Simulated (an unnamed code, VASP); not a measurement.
# One calculation of MgO, two programs

The input POSCAR:

```
MgO
1.0
    3.7531374897      0.0000000000      0.0000000000
   -1.8765687449      3.2503124100      0.0000000000
    0.0000000000      0.0000000000      3.6071162231
Mg O
2 2
Direct
    0.6666666667      0.3333333333      0.7500000000
    0.3333333333      0.6666666667      0.2500000000
    0.6666666667      0.3333333333      0.2500000000
    0.3333333333      0.6666666667      0.7500000000
```

INCAR.step1

```
PREC = Accurate
ENCUT = 520
ISMEAR = 0
SIGMA = 0.05
LREAL = F
LASPH = T
NELM = 80
NBANDS = 16
GGA = PE
ALGO = Normal
EDIFF = 1E-4
LWAVE = T
LCHARG = F
```

Contents of INCAR.step2:

```
PREC = Accurate
ENCUT = 520
EDIFF = 1E-6
ISMEAR = 0
SIGMA = 0.05
LREAL = F
LASPH = T
NELM = 80
ALGO = Normal
ISIF = 2
LWAVE = F
LCHARG = T
METAGGA = R2SCAN
LMIXTAU = T
LELF = T
LVHAR = T
NBANDS = 16
ISTART = 1
```

KPOINTS

```
regular mesh
0
Gamma
  12 12 6
```

Input for the unnamed code:

```yaml
crystal:
  lattice:
    - [3.7531374897, 0.0, 0.0]
    - [-1.8765687449, 3.25031241, 0.0]
    - [0.0, 0.0, 3.6071162231]
  atoms:
    - { symbol: Mg, position: [0.6666666667, 0.3333333333, 0.75] }
    - { symbol: Mg, position: [0.3333333333, 0.6666666667, 0.25] }
    - { symbol: O, position: [0.6666666667, 0.3333333333, 0.25] }
    - { symbol: O, position: [0.3333333333, 0.6666666667, 0.75] }
basis:
  ecutwfc: 500
kpoints:
  mp_grid: { grid: [12, 12, 6] }
hamiltonian:
  xc: r2scan
scf:
  occupations: { method: gaussian, width: 0.05 }
output:
  forces: true
  stress: true
  eigenvalues: true
  write_density: true
  write_potential: true
  elf: true
  volumetric_format: npy
```

Alike in both runs: task single point; functional r2SCAN; k mesh 12 × 12 × 6; occupations gaussian, width 0.05 eV; no spin polarisation.

|  | VASP | unnamed code |
| --- | --- | --- |
| version | VASP 6.6.1 | unnamed code |
| potentials or method | VASP PAW PBE potentials, release 64 (Mg, O) | scalar-relativistic, plane waves, PAW |
| plane-wave cutoff (eV) | 520 | 500 |
| valence electrons in the cell | 16 | 32 |

The unnamed code gave:

- gap on the k mesh at the Fermi level (eV): 3.93
- least direct gap on the mesh (eV): 4.17
- pressure (GPa): 18.3
- traceless stress, the component that is largest in VASP (GPa): 47.91

Task: Which values does VASP return?

Result: gap on the k mesh at the Fermi level (eV): 3.92; least direct gap on the mesh (eV): 4.17; pressure (GPa): 18.1; traceless stress, the component that is largest in VASP (GPa): 48.75.

VASP's potentials were made for PBE, not for r2SCAN. VASP's potentials hold 16 valence electrons a cell and the unnamed code's 32, so a difference there can come from the potentials and not from the codes.

Cost of the runs:

- unnamed code: 9.9 s of wall time on 1 thread of an Arm Neoverse V2, started by `dft run input.yaml --threads 1 --pin off --max-ram 2560MiB --backend cpu --events-out ev --progress --plain --runs-dir out`.

Each run was timed once on a shared host, so it is rough. A run may also have computed things that aren't shown. The unnamed code was a development build.
